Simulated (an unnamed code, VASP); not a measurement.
## Two plane-wave programs on NaF

File INCAR:

```
SYSTEM = NaF
PREC     = Accurate       ! precision mode
ENCUT    = 520            ! plane-wave cutoff, eV
EDIFF    = 1E-6           ! SCF threshold, eV
ISMEAR   = 0              ! smearing method
SIGMA    = 0.01           ! smearing width, eV
LREAL    = .FALSE.        ! projectors in reciprocal space
LASPH    = .TRUE.         ! aspherical terms in the spheres
NELM     = 60             ! most SCF steps
ALGO     = Normal         ! electronic algorithm
ISIF     = 2              ! what is computed and relaxed
LWAVE    = .FALSE.        ! write WAVECAR
LCHARG   = .FALSE.        ! write CHGCAR
GGA      = PS             ! functional
IBRION   = 2              ! ionic algorithm
NSW      = 50             ! ionic steps
EDIFFG   = -0.002         ! ionic threshold
```

The input KPOINTS:

```
regular mesh
0
G
  10 10 10
  0 0 0
```

File POSCAR:

```
NaF
1.0
    0.0115754907      2.3208858790      2.3208858790
    2.3208858790      0.0115754907      2.3208858790
    2.3208858790      2.3208858790      0.0115754907
Na F
1 1
Direct
    0.0000000000      0.0000000000      0.0000000000
    0.5000000000      0.5000000000      0.5000000000
```

Input for the unnamed code:

```yaml
crystal:
  lattice:
    - [0.01157549067, 2.32088587895, 2.32088587895]
    - [2.32088587895, 0.01157549067, 2.32088587895]
    - [2.32088587895, 2.32088587895, 0.01157549067]
  atoms:
    - { symbol: Na, position: [0.0, 0.0, 0.0] }
    - { symbol: F, position: [0.5, 0.5, 0.5] }
kpoints:
  mp_grid: { grid: [10, 10, 10] }
scf:
  occupations: { method: fixed }
  convergence: { dr2_threshold: 1.0e-10 }
hamiltonian:
  xc: pbesol
  pseudopotentials: { kind: paw }
output:
  forces: true
  stress: true
  eigenstates:
    kpoints:
      - [0.0, 0.0, 0.0]
      - [-0.5, 0.0, -0.5]
      - [0.0, -0.5, -0.5]
      - [-0.5, -0.5, 0.0]
      - [-0.5, 0.0, 0.0]
      - [0.0, -0.5, 0.0]
      - [0.0, 0.0, -0.5]
      - [-0.5, -0.5, -0.5]
relax:
  f_tol: 0.002
  max_steps: 30
```

Change from the starting cell: equal xy, yz and zx engineering shears of +0.5 %, PAW files.

Alike in both runs: task relaxation of the atoms; functional PBEsol; k mesh 10 × 10 × 10; no spin polarisation.

```csv
,VASP,unnamed code
version,VASP 6.6.1,unnamed code
potentials or method,"VASP PAW PBE potentials, release 64 (Na_pv, F)","PAW with the unnamed code's default frozen-core files, scalar-relativistic"
plane-wave cutoff (eV),520,420
occupations,"gaussian, width 0.01 eV",fixed
valence electrons in the cell,14,16
```

The unnamed code gave:

```
gap on the k mesh at the Fermi level, each at its own relaxed structure (eV) : 6.19
```

Q: Which values does VASP return?

A: gap on the k mesh at the Fermi level, each at its own relaxed structure (eV): 6.17.

VASP's potentials were made for PBE, not for PBEsol. VASP's potentials hold 14 valence electrons a cell and the unnamed code's 16, so a difference there can come from the potentials and not from the codes.

Noted on VASP's run: the relaxation stopped at its first step, so nothing moved.

Run times:

- unnamed code: 2 s of wall time on 1 thread of an Intel Xeon 6975P-C (Granite Rapids), started by `dft run input.yaml --threads 1 --pin off --max-ram 3072MiB --backend cpu --events-out ev --progress --plain --runs-dir out`.

Each time is that of a single run on a host shared with other jobs, which can slow it. The unnamed code's time covers its whole relaxation. The unnamed code was a development build.
